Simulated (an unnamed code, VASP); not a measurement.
**Two plane-wave programs on HCl**

```
CELL_PARAMETERS angstrom
5.90853 0.00000 0.00000
0.00000 6.51694 0.00000
0.00000 0.00000 25.28831
ATOMIC_POSITIONS crystal
Cl 0.21319 0.33054 0.65368
H 0.33207 0.28056 0.69452
```

Alike in both runs: task single point; functional PBE; dispersion D3(BJ); k mesh 3 × 3 × 1; occupations gaussian, width 0.05 eV; no spin polarisation.

|  | VASP | unnamed code |
| --- | --- | --- |
| version | VASP 6.6.1 | unnamed code |
| potentials or method | VASP PAW PBE potentials, release 64 (Cl, H_h) | scalar-relativistic, plane waves, PAW |
| plane-wave cutoff (eV) | 1000 | 420 |
| valence electrons in the cell | 8 | 8 |

VASP gave:

| Property | Result |
| --- | --- |
| gap on the k mesh at the Fermi level (eV) | 6.43 |
| rms of the force components (eV/Å) | 0.114 |

Q: Which values does the unnamed code return?

A: gap on the k mesh at the Fermi level (eV): 6.40; rms of the force components (eV/Å): 0.039.

Atom by atom the forces differ by 0.077 eV/Å (rms over components).

Cost of the runs:

- unnamed code: 2 s of wall time on 8 threads of an Arm Neoverse V1, started by `dft run input.yaml --threads 8 --pin off --max-ram 20480MiB --backend cpu --events-out ev --progress --plain --runs-dir out`.

Each run was timed once on a shared host, so it is rough. A run may also have computed things that aren't shown. The unnamed code was a development build. These times show the scale of the cost.
